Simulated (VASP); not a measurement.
Te, 3 atoms in the cell. Symmetry: P3_121, No. 152, trigonal system. Conventional cell: a = 4.454 Å, b = 4.454 Å, c = 5.924 Å, α = 90.00°, β = 90.00°, γ = 120.00°. Within 3.8 Å of Te (site symmetry 2) lie 6 Te at 2.86 to 3.47 Å. 

* Program: VASP 6.6.1
* Task: single point
* Functional: r2SCAN
* Potentials or basis: VASP PAW PBE potentials, release 64 (Te)
* Cutoff: 520 eV
* k mesh: 5 × 5 × 4
* Occupations: fermi-dirac, width 0.05 eV
* Spin: non-collinear spin, zero start, spin-orbit coupling
* Starting moments: [[0.0, 0.0, 0.0], [0.0, 0.0, 0.0], [0.0, 0.0, 0.0]] μB
* Dipole correction: no
* Further INCAR settings: ALGO = Normal; EDIFF = 1e-06; NBANDS = 31

Potentials or basis: VASP PAW PBE potentials, release 64 (Te).

Launch:

```bash
$ cat potpaw_PBE.64/Te/POTCAR > POTCAR
$ cp INCAR.step1 INCAR
$ mpirun -np 1 vasp_ncl > vasp.out
$ cp INCAR.step2 INCAR
$ mpirun -np 1 vasp_ncl > vasp.out
```

Hardware: 1 thread of AMD EPYC 9R45 96-Core Processor (Zen 5) (shared host).

Estimate the wall time of this run.

It took 7.5 min on 1 thread of AMD EPYC 9R45 96-Core Processor (Zen 5), on a shared host, peak memory 0.59 GiB. Counts: k points 23.
